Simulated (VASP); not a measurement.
Write the native input for VASP 6.6.1 that does the following.

```
Task                   : single point
Functional             : PBE
Potentials or basis    : VASP PAW PBE potentials, release 64 (Nd_3, Cd, C), 4f in core
Cutoff                 : 600 eV
k mesh                 : 4 × 4 × 3
Occupations            : gaussian, width 0.2 eV
Spin                   : no spin polarisation
Dipole correction      : no
Further INCAR settings : ALGO = Normal; EDIFF = 1e-06; NBANDS = 29
```

The structure of Nd2CdC2 lies in POSCAR:

```
Nd2CdC2
1.0
    4.0710283091     -0.8687016300     -0.0547202139
    0.8438420420      4.0742128883     -0.3587321308
   -0.0565235579      1.0951467856      6.3341756390
Nd Cd C
2 1 2
Direct
    0.5000000000      0.0000000000      0.0000000000
    0.0000000000      0.5000000000      0.5000000000
    0.0000000000      0.5000000000      0.0000000000
    0.4947649482      0.0079412852      0.6004675880
    0.5052350518      0.9920587148      0.3995324120
```

The cell was generated, and may not be a known phase.

The input as run:

INCAR

```
ALGO = Normal ; EDIFF = 1E-6
ENCUT = 600 ; GGA = PE
GGA_COMPAT = False ; ISIF = 2
ISMEAR = 0 ; LASPH = True
LCHARG = False ; LMAXMIX = 6
LREAL = False ; LWAVE = False
NBANDS = 29 ; NELM = 200
PREC = Accurate ; SIGMA = 0.2
```

KPOINTS

```
k-points
0
Gamma
  4 4 3
```

Potentials or basis: VASP PAW PBE potentials, release 64 (Nd_3, Cd, C), 4f in core.

The run is started by

```sh
$ cat potpaw_PBE.64/Nd_3/POTCAR potpaw_PBE.64/Cd/POTCAR potpaw_PBE.64/C/POTCAR > POTCAR
$ mpirun -np 1 vasp_std > vasp.out
```

It gave:

```json
{
 "Pressure": "0.4 GPa",
 "Largest force": "0.113 eV/Å",
 "Band gap on the k mesh": "zero (bands 21 and 22 overlap by 0.69 eV)"
}
```

Caveat: the k points lie up to 0.38 Å⁻¹ apart, too coarse for converged energies and pressures of a metal; spin-orbit coupling is left out, which moves the levels of the heavy elements; the 4f electrons are frozen in the core, so they carry no moment and show no levels.

Wall time 2.5 min on 1 thread of Intel(R) Xeon(R) Platinum 8175M CPU @ 2.50GHz (Skylake/Cascade Lake), with other jobs on the host, peak memory 0.31 GiB.
